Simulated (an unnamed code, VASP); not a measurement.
Fe2O3 in VASP and in the unnamed code

```
Fe O
1.0
     2.58480    1.49233    4.64677
    -2.58480    1.49233    4.64677
     0.00000   -2.98466    4.64677
Fe O
4 6
Direct
  0.35493 0.35493 0.35493
  0.14507 0.14507 0.14507
  0.64507 0.64507 0.64507
  0.85493 0.85493 0.85493
  0.55363 0.94637 0.25000
  0.25000 0.55363 0.94637
  0.94637 0.25000 0.55363
  0.44637 0.05363 0.75000
  0.75000 0.44637 0.05363
  0.05363 0.75000 0.44637
```

Alike in both runs: task relaxation of cell and atoms; functional PBE; k mesh 4 × 4 × 4; occupations gaussian, width 0.05 eV; collinear spin; Hubbard terms Fe d U = 4.0 eV.

```csv
,VASP,unnamed code
version,VASP 6.6.1,unnamed code
potentials or method,"VASP PAW PBE potentials, release 64 (Fe, O)","scalar-relativistic, plane waves, PAW"
plane-wave cutoff (eV),600,420
valence electrons in the cell,68,100
```

The unnamed code gave:

```
gap on the k mesh at the Fermi level, each at its own relaxed structure (eV)  : 2.11
net moment per atom (μB)                                                      : 0.00
size of the moment on the site where the two differ most (μB)                 : 3.81
relaxed volume (Å³/atom)                                                      : 10.49
relaxed length of the cell vector where the two differ most in proportion (Å) : 5.503
```

Task: Estimate VASP's values.

Result: gap on the k mesh at the Fermi level, each at its own relaxed structure (eV): 2.20; net moment per atom (μB): 0.00; size of the moment on the site where the two differ most (μB): 4.16; relaxed volume (Å³/atom): 10.27; relaxed length of the cell vector where the two differ most in proportion (Å): 5.470.

Site moments also hang on the region over which each program counts them. The programs project onto different local orbitals, so the same U acts differently, and such runs can settle in different states. VASP's potentials hold 68 valence electrons a cell and the unnamed code's 100, so a difference there can come from the potentials and not from the codes.

Run times:

- unnamed code: 10 s of wall time on 8 threads of an Intel Xeon Platinum 8581C (Emerald Rapids), started by `dft run input.yaml --threads 8 --pin off --max-ram 22528MiB --backend cpu --events-out ev --progress --plain --runs-dir out`.

Each run was timed once on a shared host, so it is rough. The unnamed code's time covers its whole relaxation, of 9 steps. The unnamed code was a development build.
